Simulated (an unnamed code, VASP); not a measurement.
**Two plane-wave programs on BeTe**

INCAR

```
  ALGO = Normal
  EDIFF = 1E-6
  ENCUT = 600
  GGA = PE
  GGA_COMPAT = False
  ISIF = 2
  ISMEAR = 0
  LASPH = True
  LCHARG = True
  LELF = True
  LREAL = False
  LVHAR = True
  LWAVE = False
  NBANDS = 11
  NELM = 120
  PREC = Accurate
  SIGMA = 0.1
```

File KPOINTS:

```
k-points
0
Gamma
  6 6 6
```

POSCAR

```
BeTe
1.0
    0.0000000000      2.8314587900      2.8314587900
    2.8314587900      0.0000000000      2.8314587900
    2.8314587900      2.8314587900      0.0000000000
Be Te
1 1
Direct
    0.0000000000      0.0000000000      0.0000000000
    0.2500000000      0.2500000000      0.2500000000
```

Input for the unnamed code:

```yaml
crystal:
  lattice:
    - [0.0, 2.83145879, 2.83145879]
    - [2.83145879, 0.0, 2.83145879]
    - [2.83145879, 2.83145879, 0.0]
  atoms:
    - { symbol: Be, position: [0.0, 0.0, 0.0] }
    - { symbol: Te, position: [0.25, 0.25, 0.25] }
basis:
  ecutwfc: 420
kpoints:
  mp_grid: { grid: [6, 6, 6] }
hamiltonian:
  xc: pbe
  pseudopotentials: { kind: paw }
scf:
  occupations: { method: gaussian, width: 0.1 }
output:
  forces: true
  stress: true
  eigenvalues: true
```

Alike in both runs: task single point; functional PBE; k mesh 6 × 6 × 6; occupations gaussian, width 0.1 eV; no spin polarisation.

|  | VASP | unnamed code |
| --- | --- | --- |
| version | VASP 6.6.1 | unnamed code |
| potentials or method | VASP PAW PBE potentials, release 64 (Be, Te) | scalar-relativistic, plane waves, PAW |
| plane-wave cutoff (eV) | 600 | 420 |
| valence electrons in the cell | 8 | 18 |

```tsv
	VASP	unnamed code	unnamed code less VASP
gap on the k mesh at the Fermi level (eV)	2.01	2.03	+0.014
least direct gap on the mesh (eV)	3.62	3.64	+0.018
pressure (GPa)	0.2	0.1	-0.13
```

VASP's potentials hold 8 valence electrons a cell and the unnamed code's 18, so a difference there can come from the potentials and not from the codes.

Neither program's run includes spin-orbit coupling.

Run times:

|  | unnamed code | VASP |
| --- | --- | --- |
| wall time | 1.6 s | not given |
| run on | 4 threads | 1 core |
| processor | Intel Xeon at 2.5 GHz (Skylake/Cascade Lake) | Intel Xeon 8259CL |
| launch command | `dft run input.yaml --threads 4 --pin off --max-ram 10240MiB --backend cpu --events-out ev --progress --plain --runs-dir out` | `mpirun -np 1 vasp_std > vasp.out` |

Each time is that of a single run on a host shared with other jobs, which can slow it. A time includes anything else that the run computed. The unnamed code was a development build. These times show the scale of the cost.
